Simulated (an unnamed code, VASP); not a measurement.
**ZrGa2Se2: VASP beside the unnamed code**

```xyz
5
Lattice="-2.0309 2.0309 6.2884 2.0309 -2.0309 6.2884 2.0309 2.0309 -6.2884" Properties=species:S:1:pos:R:3 pbc="T T T"
Zr    0.0000    0.0000    0.0000
Ga    0.0000    2.0309    3.1442
Ga    2.0309    0.0000    3.1442
Se    0.0000    0.0000    8.2640
Se    0.0000    0.0000    4.3128
```

Change from the starting cell: species swapped into the BaCo2As2 type (I4/mmm, No. 139).

Alike in both runs: task relaxation of cell and atoms; functional PBE; k mesh 6 × 6 × 6; occupations gaussian, width 0.1 eV; no spin polarisation.

```csv
,VASP,unnamed code
version,VASP 6.6.1,unnamed code
potentials or method,"VASP PAW PBE potentials, release 64 (Zr_sv, Ga_d, Se)","scalar-relativistic, plane waves, PAW"
plane-wave cutoff (eV),600,420
valence electrons in the cell,50,70
```

```csv
,VASP,unnamed code,unnamed code less VASP
"gap on the k mesh at the Fermi level, each at its own relaxed structure (eV)",none,none,-
relaxed volume (Å³/atom),21.34,21.37,+0.036
relaxed length of the cell vector where the two differ most in proportion (Å),8.819,8.849,+0.0302
```

A gap of «none» marks a metal or a gap that the smearing closes. VASP's potentials hold 50 valence electrons a cell and the unnamed code's 70, so a difference there can come from the potentials and not from the codes.

The k mesh is coarse, so the values compare programs but aren't converged.

How long it took:

|  | VASP | unnamed code |
| --- | --- | --- |
| wall time | not given | 159 s |
| run on | 1 core | 1 thread |
| processor | Intel Xeon Platinum 8488C (Sapphire Rapids) | Intel Xeon Platinum 8375C (Ice Lake) |
| launch command | `mpirun -np 1 vasp_std > vasp.out` | `dft run input.yaml --threads 1 --pin off --max-ram 2560MiB --backend cpu --events-out ev --progress --plain --runs-dir out` |

Each run was timed once on a host shared with other jobs, which can slow it. The unnamed code's time covers its whole relaxation, of 16 steps. The unnamed code was a development build. These times show the scale of the cost.
